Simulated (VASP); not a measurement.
Input of a VASP 6.6.1 run:

INCAR

```
ALGO = Normal
EDIFF = 1E-6
ENCUT = 500
GGA = PE
GGA_COMPAT = False
ISIF = 2
ISMEAR = 0
ISYM = 0
LASPH = True
LCHARG = True
LELF = True
LREAL = False
LVHAR = True
LWAVE = False
NBANDS = 15
NELM = 120
PREC = Accurate
SIGMA = 0.05
```

File KPOINTS:

```
k-points
0
Gamma
  8 8 8
```

POSCAR

```
HfB2
1.0
    3.1433302003      0.0000000000      0.0000000000
   -1.5716651001      2.7222038059      0.0000000000
    0.0000000000      0.0000000000      3.4726475530
Hf B
1 2
Direct
    0.0000000000      0.0000000000      0.0000000000
    0.3333333333      0.6666666667      0.5000000000
    0.6666666667      0.3333333333      0.5000000000
```

Potentials or basis: VASP PAW PBE potentials, release 64 (Hf_pv, B).

Run with:

```sh
$ cat potpaw_PBE.64/Hf_pv/POTCAR potpaw_PBE.64/B/POTCAR > POTCAR
$ mpirun -np 1 vasp_std > vasp.out
```

Task: Estimate the pressure.

Result: 0.9 GPa.

Task: What does it give for the band gap on the k mesh?

Result: Zero (bands 8 and 9 overlap by 0.56 eV).

Stress tensor (GPa, compression positive):
```
0.81 0.00 0.00
0.00 0.81 0.00
0.00 0.00 1.09
```

Caveat: spin-orbit coupling is left out, which moves the levels of the heavy elements.

The PBE single point behind this (3 atoms in its input) took 63 s of wall time on one MPI rank of Intel Xeon (Emerald Rapids). The host was shared, so the time is rough.
